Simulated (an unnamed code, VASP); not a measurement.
## Ag: VASP beside the unnamed code

The input INCAR:

```
ALGO     = Fast           # electronic algorithm
EDIFF    = 1E-7           # SCF threshold, eV
ENCUT    = 520            # plane-wave cutoff, eV
GGA      = PE             # functional
ISIF     = 2              # what is computed and relaxed
ISMEAR   = 0              # smearing method
LASPH    = T              # aspherical terms in the spheres
LCHARG   = F              # write CHGCAR
LREAL    = F              # projectors in reciprocal space
LWAVE    = F              # write WAVECAR
NBANDS   = 42             # bands
NELM     = 60             # most SCF steps
PREC     = Accurate       # precision mode
SIGMA    = 0.15           # smearing width, eV
```

KPOINTS

```
k-points
0
Gamma
  18 18 4
```

File POSCAR:

```
Ag
1.0
    2.0431000000     -2.0431000000      0.0000000000
    2.0431000000      0.0000000000     -2.0431000000
   11.2370500000      6.6400750000      6.6400750000
Ag
6
Direct
    0.6041791667      0.6041791667      0.0833166667
   -0.6874875000     -0.6874875000      0.9166500000
    0.1458458333      0.1458458333      0.2499833333
    0.2291791667      0.2291791667      0.5833166667
   -0.3124875000     -0.3124875000      0.4166500000
   -0.2291541667     -0.2291541667      0.7499833333
```

Input for the unnamed code:

```yaml
crystal:
  lattice:
    - [2.0431, -2.0431, 0.0]
    - [2.0431, 0.0, -2.0431]
    - [11.23705, 6.640075, 6.640075]
  atoms:
    - { symbol: Ag, position: [0.6041791667, 0.6041791667, 0.0833166667] }
    - { symbol: Ag, position: [-0.6874875, -0.6874875, 0.91665] }
    - { symbol: Ag, position: [0.1458458333, 0.1458458333, 0.2499833333] }
    - { symbol: Ag, position: [0.2291791667, 0.2291791667, 0.5833166667] }
    - { symbol: Ag, position: [-0.3124875, -0.3124875, 0.41665] }
    - { symbol: Ag, position: [-0.2291541667, -0.2291541667, 0.7499833333] }
basis:
  ecutwfc: 420
kpoints:
  mp_grid: { grid: [18, 18, 4] }
hamiltonian:
  xc: pbe
scf:
  occupations: { method: gaussian, width: 0.15 }
output:
  forces: true
  stress: true
  eigenvalues: true
  write_density: true
  write_potential: true
  elf: true
  volumetric_format: npy
```

Alike in both runs: task single point; functional PBE; k mesh 18 × 18 × 4; occupations gaussian, width 0.15 eV; no spin polarisation.

|  | VASP | unnamed code |
| --- | --- | --- |
| version | VASP 6.6.1 | unnamed code |
| potentials or method | VASP PAW PBE potentials, release 64 (Ag) | scalar-relativistic, plane waves, PAW |
| plane-wave cutoff (eV) | 520 | 420 |
| valence electrons in the cell | 66 | 114 |

VASP gave:

| Property | Result |
| --- | --- |
| gap on the k mesh at the Fermi level (eV) | none |
| pressure (GPa) | 4.7 |
| traceless stress, the component that is largest in VASP (GPa) | -0.60 |
| rms of the force components (eV/Å) | 0.057 |

Task: Which values does the unnamed code return?

Result: gap on the k mesh at the Fermi level (eV): none; pressure (GPa): 4.9; traceless stress, the component that is largest in VASP (GPa): -0.61; rms of the force components (eV/Å): 0.057.

Atom by atom the forces differ by 0.001 eV/Å (rms over components). A gap of «none» marks a metal or a gap that the smearing closes. VASP's potentials hold 66 valence electrons a cell and the unnamed code's 114, so a difference there can come from the potentials and not from the codes.

Run times:

|  | VASP | unnamed code |
| --- | --- | --- |
| wall time | not given | 69 s |
| run on | 1 core | 2 threads |
| processor | virtual AMD Turin | Intel Xeon Platinum 8175M (Skylake/Cascade Lake) |
| launch command | `mpirun -np 1 vasp_std > vasp.out` | `dft run input.yaml --threads 2 --pin off --max-ram 5120MiB --backend cpu --events-out ev --progress --plain --runs-dir out` |

Each time is that of a single run on a host shared with other jobs, which can slow it. A run may also have computed things that aren't shown. The unnamed code was a development build.
